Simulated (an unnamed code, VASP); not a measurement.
# SnO2: VASP beside the unnamed code

```
CELL_PARAMETERS angstrom
3.22750 0.00000 0.00000
-1.61375 2.79510 0.00000
0.00000 0.00000 28.22899
ATOMIC_POSITIONS crystal
Sn 0.33333 0.66667 0.31882
O 0.66667 0.33333 0.35466
O 0.00000 0.00000 0.28298
```

Alike in both runs: functional PBE; k mesh 12 × 12 × 1; occupations gaussian, width 0.1 eV; no spin polarisation.

The unnamed code relaxed the structure, and its values are those at the end. VASP's run is a single point on that final structure, the one shown.

```csv
,VASP,unnamed code
version,VASP 6.6.1,unnamed code
potentials or method,"VASP PAW PBE potentials, release 64 (Sn_d, O), cutoff 520 eV","scalar-relativistic, plane waves, PAW"
valence electrons in the cell,26,26
```

|  | VASP | unnamed code | unnamed code less VASP |
| --- | --- | --- | --- |
| gap on the k mesh at the Fermi level (eV) | 2.59 | 2.61 | +0.024 |
| least direct gap on the mesh (eV) | 3.15 | 3.17 | +0.016 |
| rms of the force components (eV/Å) | 0.024 | 0.000 | -0.0236 |

With one functional, cell and mesh, what is left measures potentials, basis and numerics. The unnamed code's warnings: slab cell height set.

Cost of the runs:

|  | VASP | unnamed code |
| --- | --- | --- |
| wall time | not given | 24 s |
| run on | 1 core | 4 threads |
| processor | AMD EPYC 7R43 (Zen 3) | Intel Xeon Platinum 8259CL (Skylake/Cascade Lake) |
| launch command | `mpirun -np 1 vasp_std > vasp.out` | `dft run input.yaml --threads 4 --pin off --max-ram 11264MiB --backend cpu --events-out ev --progress --plain --runs-dir out` |

Each time is that of a single run on a host shared with other jobs, which can slow it. The unnamed code's time covers its whole relaxation, of 13 steps. The unnamed code was a development build.
